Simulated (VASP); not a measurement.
Wanted: the native input for a VASP 6.6.1 run.

| Property | Result |
| --- | --- |
| Task | single point |
| Functional | PBE |
| Potentials or basis | VASP PAW PBE potentials, release 64 (Sn_d, Se) |
| Cutoff | 500 eV |
| k mesh | 6 × 6 × 6 |
| Occupations | fermi-dirac, width 0.02 eV |
| Spin | no spin polarisation |
| Dipole correction | no |
| Further INCAR settings | ALGO = Normal; EDIFF = 1e-06; NBANDS = 20 |

The structure of SnSe2 lies in POSCAR:

```
SnSe2
1.0
    0.0000000000      3.4068553633      3.4068553633
    3.4068553633      0.0000000000      3.4068553633
    3.4068553633      3.4068553633      0.0000000000
Sn Se
1 2
Direct
    0.0000000000      0.0000000000      0.0000000000
    0.2500000000      0.2500000000      0.2500000000
    0.7500000000      0.7500000000      0.7500000000
```

These files were run (other wordings do the same):

INCAR

```
SYSTEM = SnSe2
  PREC = Accurate
  ENCUT = 500
  EDIFF = 1E-6
  ISMEAR = -1
  SIGMA = 0.02
  LREAL = .FALSE.
  LASPH = .TRUE.
  NELM = 120
  ALGO = Normal
  ISIF = 2
  LWAVE = .FALSE.
  LCHARG = .TRUE.
  GGA = PE
  LELF = .TRUE.
  LVHAR = .TRUE.
  NBANDS = 20
  GGA_COMPAT = .FALSE.
```

KPOINTS

```
regular mesh
0
G
  6 6 6
  0 0 0
```

Potentials or basis: VASP PAW PBE potentials, release 64 (Sn_d, Se).

Command:

```bash
$ cat potpaw_PBE.64/Sn_d/POTCAR potpaw_PBE.64/Se/POTCAR > POTCAR
$ mpirun -np 1 vasp_std > vasp.out
```

It gave:

```
Pressure               : 1.6 GPa
Band gap on the k mesh : zero (bands 13 and 14 overlap by 1.76 eV)
```

Caveat: the structure was generated, so it needn't be the stable form of SnSe2; spin-orbit coupling is left out, which moves the levels of the heavy elements.

Run time: 30 s on 1 thread of Intel Xeon 8481C, with other jobs on the host, peak memory 0.21 GiB.
